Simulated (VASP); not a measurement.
Wanted: the native input for a VASP 6.6.1 run.

```
Task                   : single point
Functional             : r2SCAN
Potentials or basis    : VASP PAW PBE potentials, release 64 (Hf_pv, Sr_sv, O)
Cutoff                 : 580 eV
k mesh                 : 1 × 1 × 1, shifted
Occupations            : fermi-dirac, width 0.01 eV
Spin                   : no spin polarisation
Dipole correction      : no
Further INCAR settings : ALGO = Normal; EDIFF = 1e-06; NBANDS = 106
```

SrHf7O16 (a cell with a defect):

```
CELL_PARAMETERS angstrom
-0.89291 5.21249 5.27760
4.26871 0.00000 5.27256
5.16162 5.21249 -0.00503
ATOMIC_POSITIONS crystal
Hf 0.43527 0.26726 0.01683
Hf 0.94398 0.76861 0.51713
Hf 0.00858 0.77499 0.94869
Hf 0.51874 0.26846 0.44245
Hf 0.05413 0.23471 0.48533
Hf 0.54748 0.74766 0.96987
Hf 0.98156 0.23140 0.05492
Sr 0.48505 0.72560 0.53251
O 0.10364 0.86504 0.62056
O 0.65696 0.31611 0.08931
O 0.09345 0.41998 0.13817
O 0.61593 0.92438 0.63937
O 0.34914 0.64732 0.92475
O 0.86810 0.15591 0.38879
O 0.37657 0.13196 0.35131
O 0.89541 0.58591 0.86131
O 0.29627 0.01862 0.06768
O 0.82926 0.51410 0.55689
O 0.05820 0.12285 0.80311
O 0.59595 0.57470 0.25815
O 0.21294 0.49388 0.46184
O 0.69231 0.97318 0.96631
O 0.44336 0.34442 0.71013
O 0.94824 0.87285 0.20286
```

These files were run (other wordings do the same):

POSCAR

```
SrHf7O16
1.0
   -0.8929106187      5.2124939765      5.2775973300
    4.2687115496      0.0000000000      5.2725637241
    5.1616221682      5.2124939765     -0.0050336059
Hf Sr O
7 1 16
Direct
    0.4352735279      0.2672564706      0.0168314329
    0.9439827758      0.7686058335      0.5171311949
    0.0085818284      0.7749882940      0.9486883255
    0.5187366918      0.2684551045      0.4424500118
    0.0541274809      0.2347087302      0.4853295381
    0.5474787991      0.7476640239      0.9698697777
    0.9815635634      0.2313975270      0.0549157590
    0.4850541342      0.7256042686      0.5325111730
    0.1036361799      0.8650385466      0.6205550429
    0.6569636037      0.3161094379      0.0893135832
    0.0934478403      0.4199795208      0.1381675105
    0.6159297335      0.9243827817      0.6393665524
    0.3491412902      0.6473206200      0.9247536167
    0.8681021427      0.1559127144      0.3887921055
    0.3765704427      0.1319631917      0.3513119955
    0.8954101296      0.5859133120      0.8613083534
    0.2962743527      0.0186231728      0.0676803565
    0.8292597725      0.5141048689      0.5568934768
    0.0582027462      0.1228543196      0.8031140994
    0.5959542411      0.5747013342      0.2581461016
    0.2129389226      0.4938827987      0.4618372360
    0.6923113926      0.9731782285      0.9663112460
    0.4433598088      0.3444156609      0.7101282225
    0.9482385773      0.8728503067      0.2028598885
```

INCAR.step1

```
SYSTEM = SrHf7O16
PREC = Accurate
ENCUT = 580
ISMEAR = -1
SIGMA = 0.01
LREAL = .FALSE.
LASPH = .TRUE.
NELM = 120
NBANDS = 106
GGA = PE
ALGO = Normal
EDIFF = 1E-5
LWAVE = .TRUE.
LCHARG = .FALSE.
GGA_COMPAT = .FALSE.
```

INCAR.step2

```
SYSTEM = SrHf7O16
PREC = Accurate
ENCUT = 580
EDIFF = 1E-6
ISMEAR = -1
SIGMA = 0.01
LREAL = .FALSE.
LASPH = .TRUE.
NELM = 120
ALGO = Normal
ISIF = 2
LWAVE = .FALSE.
LCHARG = .FALSE.
METAGGA = R2SCAN
LMIXTAU = .TRUE.
NBANDS = 106
ISTART = 1
GGA_COMPAT = .FALSE.
```

KPOINTS

```
Automatic mesh
0
Gamma
  1 1 1
  0.25 0.25 0.25
```

Potentials or basis: VASP PAW PBE potentials, release 64 (Hf_pv, Sr_sv, O).

The run is started by

```console
$ cat potpaw_PBE.64/Hf_pv/POTCAR potpaw_PBE.64/Sr_sv/POTCAR potpaw_PBE.64/O/POTCAR > POTCAR
$ cp INCAR.step1 INCAR
$ mpirun -np 1 vasp_std > vasp.out
$ cp INCAR.step2 INCAR
$ mpirun -np 1 vasp_std > vasp.out
```

It gave:

```
Pressure               : -0.2 GPa
Largest force          : 0.504 eV/Å
Band gap on the k mesh : 0.06 eV
```

Caveat: the k points lie up to 0.55 Å⁻¹ apart; the PAW data sets were made with another functional, which shifts forces and pressure a little; spin-orbit coupling is left out, which moves the levels of the heavy elements.

Wall time 13 min on 1 thread of Intel Xeon 8481C (shared host), peak memory 0.51 GiB.
